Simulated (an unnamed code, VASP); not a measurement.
# TiW2 in VASP and in the unnamed code

```xyz
6
Lattice="2.8181 0.0000 0.0000 -1.4090 2.4405 0.0000 0.0000 0.0000 14.2265" Properties=species:S:1:pos:R:3 pbc="T T T"
Ti    0.0000    1.6270   10.6698
Ti    1.4090    0.8135    3.5566
W     0.0000    1.6270    1.1855
W     0.0000    1.6270    5.9277
W     1.4090    0.8135   13.0409
W     1.4090    0.8135    8.2988
```

Alike in both runs: task single point; functional PBE; k mesh 6 × 6 × 2; occupations gaussian, width 0.1 eV; no spin polarisation.

|  | VASP | unnamed code |
| --- | --- | --- |
| version | VASP 6.6.1 | unnamed code |
| potentials or method | VASP PAW PBE potentials, release 64 (Ti_sv, W_sv) | scalar-relativistic, plane waves, PAW |
| plane-wave cutoff (eV) | 550 | 420 |
| valence electrons in the cell | 80 | 80 |

The unnamed code gave:

* gap on the k mesh at the Fermi level (eV): none
* pressure (GPa): 4.0
* traceless stress, the component that is largest in VASP (GPa): 5.03
* rms of the force components (eV/Å): 0.111

**Question.** What did VASP give for the same quantities?

**Answer.** gap on the k mesh at the Fermi level (eV): none; pressure (GPa): 4.2; traceless stress, the component that is largest in VASP (GPa): 4.99; rms of the force components (eV/Å): 0.124.

Atom by atom the forces differ by 0.013 eV/Å (rms over components). A gap of «none» marks a metal or a gap that the smearing closes. With one functional, cell and mesh, what is left measures potentials, basis and numerics.

The k mesh is coarse, so the values compare programs but aren't converged. Spin-orbit coupling is off throughout.

Run times:

- unnamed code: 8.9 s of wall time on 1 thread of an Intel Xeon at 2.5 GHz (Skylake/Cascade Lake), started by `dft run input.yaml --threads 1 --pin off --max-ram 2560MiB --backend cpu --events-out ev --progress --plain --runs-dir out`.

Each run was timed once on a shared host, so it is rough. A run may also have computed things that aren't shown. The unnamed code was a development build. These times show the scale of the cost.
